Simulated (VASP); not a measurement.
Input of a VASP 6.6.1 run:

Contents of INCAR:

```
PREC     = Accurate       # precision mode
ENCUT    = 520            # plane-wave cutoff, eV
EDIFF    = 1E-6           # SCF threshold, eV
ISMEAR   = 0              # smearing method
SIGMA    = 0.1            # smearing width, eV
LREAL    = False          # projectors in reciprocal space
LASPH    = True           # aspherical terms in the spheres
NELM     = 80             # most SCF steps
ALGO     = Fast           # electronic algorithm
ISIF     = 2              # what is computed and relaxed
LWAVE    = False          # write WAVECAR
LCHARG   = False          # write CHGCAR
GGA      = PE             # functional
ISYM     = 0            
NBANDS   = 19             # bands
```

Contents of KPOINTS:

```
Automatic mesh
0
Gamma
  9 9 23
```

Contents of POSCAR:

```
Cr
1.0
    3.8679403904      0.0000000000      0.0000000000
    0.0000000000      3.8679403904      0.0000000000
    0.0000000000      1.9339701952      1.4946627607
Cr
2
Direct
    0.5000000000      0.5000000000      0.0000000000
    0.0000000000      0.0000000000      0.0000000000
```

Potentials or basis: VASP PAW PBE potentials, release 64 (Cr_pv).

Launch:

```console
$ cat potpaw_PBE.64/Cr_pv/POTCAR > POTCAR
$ mpirun -np 1 vasp_std > vasp.out
```

(1) Predict the pressure.

(2) Estimate the band gap on the k mesh.

Results:

(1) 9.6 GPa.

(2) zero (band 12 reaches 13.17 eV, above the bottom of band 13 at 10.72 eV).

Caveat: the run has no spin polarisation.

Run time: the PBE single point behind this (2 atoms in its input) needed 7.2 min of wall time on one MPI rank of Intel Xeon 6975P-C. The host was shared with other jobs, which can slow a run.
